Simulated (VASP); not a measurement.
**Zn: single point with PBE**

Crystal: Zn.

```
CELL_PARAMETERS angstrom
-0.04587 1.96434 1.91857
1.96434 -0.04587 1.91857
1.91847 1.91847 0.00000
ATOMIC_POSITIONS crystal
Zn 0.00000 0.00000 0.00000
```

This cell differs from its parent crystal: engineering shear strain xy -0.0467, normal strain along z -0.0233.

* Program: VASP 6.6.1
* Task: single point
* Functional: PBE
* Potentials or basis: VASP PAW PBE potentials, release 64 (Zn)
* Cutoff: 520 eV
* k mesh: 20 × 20 × 20
* Occupations: gaussian, width 0.15 eV
* Spin: no spin polarisation
* Dipole correction: no
* Further INCAR settings: ALGO = Fast; EDIFF = 1e-07; NBANDS = 12

| Property | Result |
| --- | --- |
| Pressure | 2.2 GPa |
| Band gap on the k mesh | zero (bands 6 and 7 overlap by 3.71 eV) |

Stress tensor (GPa, compression positive):
```
 1.91 -0.26  0.00
-0.26  1.91  0.00
 0.00  0.00  2.78
```

Levels at points of the mesh, in eV from the Fermi level:
| k point | band 4 | band 5 | band 6 | band 7 | band 8 | band 9 |
| --- | --- | --- | --- | --- | --- | --- |
| (0.00, 0.00, 0.00) | -7.64 | -7.31 | -7.25 | 17.71 | 17.93 | 19.65 |
| (0.50, 0.00, 0.00) | -7.04 | -6.96 | -3.14 | -1.64 | 15.93 | 16.09 |
| (0.50, 0.50, 0.00) | -6.91 | -6.91 | -0.78 | 2.21 | 7.34 | 9.20 |
| (0.00, 0.00, 0.50) | -6.99 | -6.96 | -2.84 | -1.01 | 14.58 | 15.30 |
| (0.50, 0.00, 0.50) | -6.92 | -6.90 | -1.17 | 1.65 | 8.68 | 8.80 |

It took 64 s on 1 thread of Intel(R) Xeon(R) 6975P-C (Granite Rapids) (shared host), peak memory 0.29 GiB.

Caveat: the cell differs from its parent crystal (engineering shear strain xy -0.0467, normal strain along z -0.0233).
